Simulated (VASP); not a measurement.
B5As2:

```xyz
7
Lattice="-3.0247 3.0247 2.5725 3.0247 -3.0247 2.5725 3.0247 3.0247 -2.5725" Properties=species:S:1:pos:R:3 pbc="T T T"
B     1.0781    4.0624    0.0000
B     1.9466   -1.0377    2.5725
B     1.0377    1.9466    2.5725
B     1.9870    1.0781    0.0000
B     0.0000    0.0000    0.0000
As    3.0247    0.0000    1.2862
As    0.0000    3.0247    1.2862
```

The cell was built from a structure type or drawn by symmetry, and may not be a known phase.

```yaml
Program: VASP 6.6.1
Task: relaxation of cell and atoms
Functional: PBE
Potentials_or_basis: VASP PAW PBE potentials, release 64 (B, As)
Cutoff: 500 eV
k_mesh: 4 × 4 × 4
Occupations: gaussian, width 0.2 eV
Spin: no spin polarisation
```

At the start: pressure 7.1 GPa; volume 13.45 Å³/atom.

Q: Where does the relaxation end?

A: Over 25 steps the energy falls by 1495.1 meV/atom and the volume is 15.62 Å³/atom (+16.1 %); space group I4/m (No. 87, to 0.1 Å) before, I4/mmm (No. 139, to 0.1 Å).

The path:
| step | energy change (eV) | largest force (eV/Å) | pressure (GPa) | volume (Å³) |
| --- | --- | --- | --- | --- |
| 1 | 0.0000 | 2.7417 | 7.05 | 94.14 |
| 2 | -3.4866 | 2.2986 | -12.07 | 101.35 |
| 3 | -4.3986 | 2.4815 | -17.35 | 105.71 |
| 4 | -6.2699 | 1.2692 | -4.56 | 90.67 |
| 5 | -6.2828 | 1.3411 | -6.29 | 91.77 |
| 6 | -6.9031 | 1.2375 | -0.02 | 86.93 |
| 7 | -7.0631 | 1.0989 | 6.22 | 83.77 |
| 8 | -7.4809 | 1.1998 | 5.28 | 86.79 |
| 9 | -8.4869 | 2.0441 | 4.02 | 95.92 |
| 10 | -8.7523 | 2.8184 | -2.58 | 114.17 |
| 11 | -9.1143 | 2.6272 | 2.56 | 103.55 |
| 12 | -9.3589 | 2.3588 | 0.89 | 105.58 |
| 13 | -9.8623 | 1.5237 | -3.62 | 111.83 |
| 14 | -9.6475 | 0.1844 | -10.34 | 125.00 |
| 15 | -9.9999 | 0.8856 | -6.22 | 116.21 |
| 16 | -10.1784 | 0.5964 | -4.66 | 114.23 |
| 17 | -10.3584 | 0.6239 | -0.70 | 110.12 |
| 18 | -10.3604 | 0.7272 | -0.15 | 109.63 |
| 19 | -10.3898 | 0.5428 | 0.12 | 109.22 |
| 20 | -10.4259 | 0.2548 | 1.02 | 107.99 |
| 21 | -10.4352 | 0.2324 | 0.45 | 108.60 |
| 22 | -10.4430 | 0.1823 | -0.84 | 110.03 |
| 23 | -10.4517 | 0.1194 | -0.66 | 109.92 |
| 24 | -10.4631 | 0.1692 | -0.15 | 109.58 |
| 25 | -10.4656 | 0.0567 | -0.01 | 109.32 |

Final structure:
```
B As
1.0
    -3.00563    3.00563    3.02538
     3.00563   -3.00563    3.02538
     3.00563    3.00563   -3.02538
B As
5 2
Direct
  0.73979 0.00000 0.73979
  0.26021 0.00000 0.26021
  0.00000 0.73979 0.73979
  0.00000 0.26021 0.26021
  0.00000 0.00000 0.00000
  0.25000 0.75000 0.50000
  0.75000 0.25000 0.50000
```

Caveat: the k points lie up to 0.37 Å⁻¹ apart in the final cell, too coarse for converged energies and pressures of a metal; the volume moved by over 15 % at a fixed basis, so the end points are rough; the relaxation stopped at a loose force limit of 0.08 eV/Å, so its end isn't a converged minimum.

The PBE cell relaxation behind this (7 atoms in its input) took 8 min (wall time) on one MPI rank of Intel Xeon 8259CL. Command: `mpirun -np 1 vasp_std > vasp.out`. The host was shared, so the time is rough.
